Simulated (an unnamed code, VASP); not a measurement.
YN in VASP and in the unnamed code

```
Y N
1.0
     0.00000    2.64799    2.64799
     2.64799    0.00000    2.64799
     2.64799    2.64799    0.00000
Y N
1 1
Direct
  0.00000 0.00000 0.00000
  0.75000 0.75000 0.75000
```

Alike in both runs: task single point; functional LDA; k mesh 10 × 10 × 10; occupations gaussian, width 0.05 eV; no spin polarisation.

|  | VASP | unnamed code |
| --- | --- | --- |
| version | VASP 6.6.1 | unnamed code |
| potentials or method | VASP PAW LDA potentials, release 64 (Y_sv, N), cutoff 600 eV | scalar-relativistic, plane waves, PAW |
| valence electrons in the cell | 16 | 16 |

|  | VASP | unnamed code | unnamed code less VASP |
| --- | --- | --- | --- |
| gap on the k mesh at the Fermi level (eV) | 1.95 | 1.95 | +0.007 |
| least direct gap on the mesh (eV) | 2.10 | 2.11 | +0.007 |
| pressure (GPa) | -7.0 | -7.1 | -0.03 |

LDA's correlation is that of Perdew and Zunger in VASP and of Perdew and Wang (1992) in the unnamed code.

How long it took:

- unnamed code: 2.5 s of wall time on 1 thread (processor not recorded), started by `dft run input.yaml --threads 1 --pin off --max-ram 1228MiB --backend cpu --events-out ev --progress --plain --runs-dir out`.

Each time is that of a single run on a host shared with other jobs, which can slow it. A time includes anything else that the run computed. The unnamed code was a development build.
